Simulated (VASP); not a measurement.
Runs of VASP 6.6.1 on S. The structure is that of space group I4/mmm (No. 139), or close to it. The cells are those of the table. 

| cell | gap on the mesh (eV) | pressure (GPa) |
| --- | --- | --- |
| a = 2.824, b = 2.824, c = 2.961 Å, angles 58.4, 58.4, 63.2°, 1 atom | none | -8.2 |
| a = 2.821, b = 2.821, c = 2.891 Å, angles 59.2, 59.2, 61.6°, 1 atom | none | -6.8 |
| a = 2.858, b = 2.858, c = 2.961 Å, angles 58.8, 58.8, 62.4°, 1 atom | none | (b) |
| a = 2.787, b = 2.787, c = 2.891 Å, angles 58.8, 58.8, 62.5°, 1 atom | none | -5.0 |
| a = 2.892, b = 2.892, c = 2.961 Å, angles 59.2, 59.2, 61.6°, 1 atom | none | (a) |

Alike in all rows: task single point; level PBEsol; potentials or basis VASP PAW PBE potentials, release 64 (S); no spin polarisation; k mesh 20 × 20 × 20; cutoff (eV) 520; smearing gaussian 0.15 eV.

Problem. Estimate the missing entries.

Solution. (a) -10.9; (b) -9.7.

Caveats: the PAW data sets were made with another functional, which shifts forces and pressure a little; the cell stands under tension (at least some runs); the stress differs along the axes, from -13 to -6 GPa (at least some runs); the stress differs along the axes, from -13 to -8 GPa (at least some runs); the stress differs along the axes, from -9 to -3 GPa (at least some runs).

A gap of «none» marks levels without a gap at the run's occupations.

Run times: 5 timed runs behind this (PBEsol single point) needed 42 to 56 s of wall time each (median 48 s), on one MPI rank of Intel Xeon Platinum 8259CL (Skylake/Cascade Lake). Launch command: `mpirun -np 1 vasp_std > vasp.out`. The hosts were shared with other jobs.
